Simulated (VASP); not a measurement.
A run of VASP 6.6.1 is set up as follows.

File INCAR:

```
ALGO     = Normal         # electronic algorithm
DIPOL    = 0.5 0.5 0.374
EDIFF    = 1E-6           # SCF threshold, eV
ENCUT    = 520            # plane-wave cutoff, eV
GGA      = PE             # functional
GGA_COMPAT= F            
IDIPOL   = 3            
ISIF     = 2              # what is computed and relaxed
ISMEAR   = 0              # smearing method
IVDW     = 12             # dispersion correction
LASPH    = T              # aspherical terms in the spheres
LCHARG   = F              # write CHGCAR
LDIPOL   = T            
LREAL    = F              # projectors in reciprocal space
LWAVE    = F              # write WAVECAR
NBANDS   = 26             # bands
NELM     = 120            # most SCF steps
NELMDL   = -8           
PREC     = Accurate       # precision mode
SIGMA    = 0.05           # smearing width, eV
```

Contents of KPOINTS:

```
k-points
0
Gamma
  9 9 1
```

The input POSCAR:

```
GaN
1.0
    3.2065728721      0.0000000000      0.0000000000
   -1.6032864360      2.7769735663      0.0000000000
    0.0000000000      0.0000000000     17.5000000000
Ga N
2 2
Direct
    0.3333333333      0.6666666667      0.2571428571
    0.5000000000      1.3333333333      0.4914285714
    0.6666666667      0.3333333333      0.2571428571
    0.8333333333      1.0000000000      0.4914285714
```

Potentials or basis: VASP PAW PBE potentials, release 64 (Ga_d, N).

Run with:

```console
$ cat potpaw_PBE.64/Ga_d/POTCAR potpaw_PBE.64/N/POTCAR > POTCAR
$ mpirun -np 1 vasp_std > vasp.out
```

Task: What does it give for the dispersion energy per atom?

Result: -0.118 eV.

Task: What does it give for the band gap on the k mesh?

Result: 1.85 eV (least direct gap 2.16 eV).

Task: Estimate the largest force.

Result: 0.088 eV/Å.

Forces in eV/Å, atoms in the order of the input:
```
Ga   0.005  0.003  0.082
Ga   0.011  0.000 -0.088
N   -0.017  0.004  0.013
N    0.002 -0.007 -0.007
```

Caveat: the cell differs from its parent crystal (layers slid over each other).

Timing: the PBE+D3(BJ) single point behind this (4 atoms in its input) took 7.5 min of wall time on one MPI rank of Intel Xeon 8259CL. The host was shared with other jobs.
